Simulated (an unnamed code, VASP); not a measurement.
**Al: VASP beside the unnamed code**

```
CELL_PARAMETERS angstrom
-1.52865 1.52865 1.52865
1.52865 -1.52865 1.52865
1.52865 1.52865 -1.52865
ATOMIC_POSITIONS crystal
Al 0.00000 0.00000 0.00000
```

Alike in both runs: task single point; functional LDA; k mesh 16 × 16 × 16; occupations fermi-dirac, width 0.1 eV; no spin polarisation.

|  | VASP | unnamed code |
| --- | --- | --- |
| version | VASP 6.6.1 | unnamed code |
| potentials or method | VASP PAW LDA potentials, release 64 (Al), cutoff 520 eV | plane waves (420 eV) with PAW, scalar-relativistic |
| valence electrons in the cell | 3 | 3 |

VASP gave:

* pressure (GPa): 12.3

Problem. Estimate the unnamed code's values.

Solution. Pressure (GPa): 12.2.

LDA's correlation is that of Perdew and Zunger in VASP and of Perdew and Wang (1992) in the unnamed code.

Run times:

|  | VASP | unnamed code |
| --- | --- | --- |
| wall time | not given | 0.45 s |
| run on | 1 core | 2 threads |
| processor | Intel Xeon 6975P-C | Arm Neoverse V2 |
| launch command | `mpirun -np 1 vasp_std > vasp.out` | not recorded |

Each time is that of a single run on a shared host, so it is rough. A run may also have computed things that aren't shown. The unnamed code was a development build.
